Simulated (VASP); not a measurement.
Here is a VASP 6.6.1 calculation.

Contents of INCAR:

```
SYSTEM = C
PREC = Accurate ; ENCUT = 600
EDIFF = 1E-7 ; ISMEAR = 0
SIGMA = 0.1 ; LREAL = .False.
LASPH = .True. ; NELM = 120
ALGO = Normal ; ISIF = 3
LWAVE = .False. ; LCHARG = .False.
GGA = PE ; IVDW = 13
IBRION = 2 ; NSW = 80
EDIFFG = -0.05 ; GGA_COMPAT = .False.
NELMIN = 4
```

Contents of KPOINTS:

```
regular mesh
0
Gamma
  10 10 3
  0 0 0
```

POSCAR

```
C
1.0
    2.4700000000      0.0000000000      0.0000000000
   -1.2350000000      2.1390830000      0.0000000000
    0.0000000000      0.0000000000      6.7900000000
C
4
Direct
    0.0000000000      0.0000000000      0.0000000000
    0.0000000000      0.0000000000      0.5000000000
    0.3333333333      0.6666666667      0.0050000000
    0.6666666667      0.3333333333      0.5050000000
```

Potentials or basis: VASP PAW PBE potentials, release 64 (C).

The run is started by

```console
$ cat potpaw_PBE.64/C/POTCAR > POTCAR
$ mpirun -np 1 vasp_std > vasp.out
```

(1) What does it give for the relaxed cell?

(2) What does it give for the relaxed volume?

Answers

(1) a = 2.460 Å, b = 2.460 Å, c = 6.775 Å, α = 90.00°, β = 90.00°, γ = 120.00°.

(2) 8.88 Å³/atom.

Time and hardware: the PBE+D4 cell relaxation behind this (4 atoms in its input) took 60 s of wall time on one MPI rank of Intel Xeon 8481C. The host was shared, so the time is rough.
